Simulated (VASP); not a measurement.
CaSiAu, 3 atoms in the cell. Symmetry: P-6m2, No. 187, hexagonal system. The conventional cell has a = 4.328 Å, b = 4.328 Å, c = 3.942 Å, α = 90.00°, β = 90.00°, γ = 120.00°. Ca (site symmetry -6m2) has 6 Au at 3.18 Å and 6 Si at 3.18 Å and 8 Ca at 3.94 to 4.33 Å within 4.4 Å. Si (site symmetry -6m2) has 3 Au at 2.50 Å and 6 Ca at 3.18 Å within 3.3 Å. Within 3.3 Å of Au (site symmetry -6m2) lie 3 Si at 2.50 Å and 6 Ca at 3.18 Å. 

| Quantity | Value |
| --- | --- |
| Program | VASP 6.6.1 |
| Task | single point |
| Functional | PBEsol |
| Potentials or basis | VASP PAW PBE potentials, release 64 (Ca_sv, Si, Au) |
| Cutoff | 500 eV |
| k mesh | 9 × 9 × 9 |
| Occupations | gaussian, width 0.1 eV |
| Spin | no spin polarisation |
| Dipole correction | no |
| Further INCAR settings | ALGO = Normal; EDIFF = 1e-06; NBANDS = 20 |

Potentials or basis: VASP PAW PBE potentials, release 64 (Ca_sv, Si, Au).

Run with:

```bash
$ cat potpaw_PBE.64/Ca_sv/POTCAR potpaw_PBE.64/Si/POTCAR potpaw_PBE.64/Au/POTCAR > POTCAR
$ mpirun -np 1 vasp_std > vasp.out
```

Hardware: 1 thread of Intel(R) Xeon(R) Processor (Emerald Rapids), on a shared host.

Question: Estimate the wall time of this run.

Answer: Wall time 48 s on 1 thread of Intel(R) Xeon(R) Processor (Emerald Rapids), with other jobs on the host, peak memory 0.24 GiB. Counts: scf iterations 12, k points 60.
